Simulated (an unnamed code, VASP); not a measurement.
# Te3O2 in VASP and in the unnamed code

```
Te O
1.0
     3.97773    0.00000    0.00000
    -1.98887    3.44482    0.00000
     0.00000    0.00000    7.93292
Te O
3 2
Direct
  0.00000 0.00000 0.00000
  0.33333 0.66667 0.63591
  0.66667 0.33333 0.36409
  0.33333 0.66667 0.90570
  0.66667 0.33333 0.09430
```

Change from the starting cell: species swapped into the Ga3Pt2 type (P-3m1, No. 164).

Alike in both runs: functional PBE; k mesh 12 × 12 × 6; occupations gaussian, width 0.1 eV; no spin polarisation.

The unnamed code relaxed the structure, and its values are those at the end. VASP's run is a single point on that final structure, the one shown.

|  | VASP | unnamed code |
| --- | --- | --- |
| version | VASP 6.6.1 | unnamed code |
| potentials or method | VASP PAW PBE potentials, release 64 (Te, O) | scalar-relativistic, plane waves, PAW |
| plane-wave cutoff (eV) | 520 | 420 |
| valence electrons in the cell | 30 | 60 |

|  | VASP | unnamed code | unnamed code less VASP |
| --- | --- | --- | --- |
| gap on the k mesh at the Fermi level (eV) | none | none | - |
| pressure (GPa) | -0.3 | 0.0 | +0.32 |
| rms of the force components (eV/Å) | 0.006 | 0.000 | -0.0062 |

A gap of «none» marks a metal or a gap that the smearing closes. VASP's potentials hold 30 valence electrons a cell and the unnamed code's 60, so a difference there can come from the potentials and not from the codes.

Spin-orbit coupling is off throughout.

Time and hardware:

|  | VASP | unnamed code |
| --- | --- | --- |
| wall time | not given | 223 s |
| run on | 1 core | 1 thread |
| processor | AMD EPYC 9755 | Arm Neoverse V1 |
| launch command | `mpirun -np 1 vasp_std > vasp.out` | `dft run input.yaml --threads 1 --pin off --max-ram 2560MiB --backend cpu --events-out ev --progress --plain --runs-dir out` |

Each run was timed once on a shared host, so it is rough. The unnamed code's time covers its whole relaxation, of 9 steps. The unnamed code was a development build. These times show the scale of the cost.
